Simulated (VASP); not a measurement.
Wanted: the native input for a VASP 6.6.1 run.

- Task: single point
- Functional: LDA
- Potentials or basis: VASP PAW LDA potentials, release 64 (Co)
- Cutoff: 520 eV
- k mesh: 15 × 15 × 8
- Occupations: fermi-dirac, width 0.3 eV
- Spin: no spin polarisation
- Dipole correction: no
- Further INCAR settings: ALGO = Normal; EDIFF = 1e-06; NBANDS = 16

The structure of Co lies in POSCAR:

```
Co
1.0
    2.3995686430      0.0000000000      0.0000000000
   -1.1997843215      2.0780874030      0.0000000000
    0.0000000000      0.0000000000      3.8656883379
Co
2
Direct
    0.3333333333      0.6666666667      0.2500000000
    0.6666666667      0.3333333333      0.7500000000
```

These files were run (other wordings do the same):

INCAR

```
SYSTEM = Co
PREC = Accurate ; ENCUT = 520
EDIFF = 1E-6 ; ISMEAR = -1
SIGMA = 0.3 ; LREAL = .FALSE.
LASPH = .TRUE. ; NELM = 100
ALGO = Normal ; ISIF = 2
LWAVE = .FALSE. ; LCHARG = .FALSE.
NBANDS = 16
```

KPOINTS

```
Automatic mesh
0
G
  15 15 8
  0 0 0
```

Potentials or basis: VASP PAW LDA potentials, release 64 (Co).

Run with:

```sh
$ cat potpaw_LDA.64/Co/POTCAR > POTCAR
$ mpirun -np 1 vasp_std > vasp.out
```

It gave:

```
Pressure               : 3.9 GPa
Band gap on the k mesh : zero (bands 9 and 10 overlap by 1.75 eV)
```

Caveat: the cell stands under pressure; so wide a smearing shifts energies and pressures; the run has no spin polarisation.

It took 67 s on 1 thread of AMD EPYC 7R13 (shared host), peak memory 0.12 GiB.
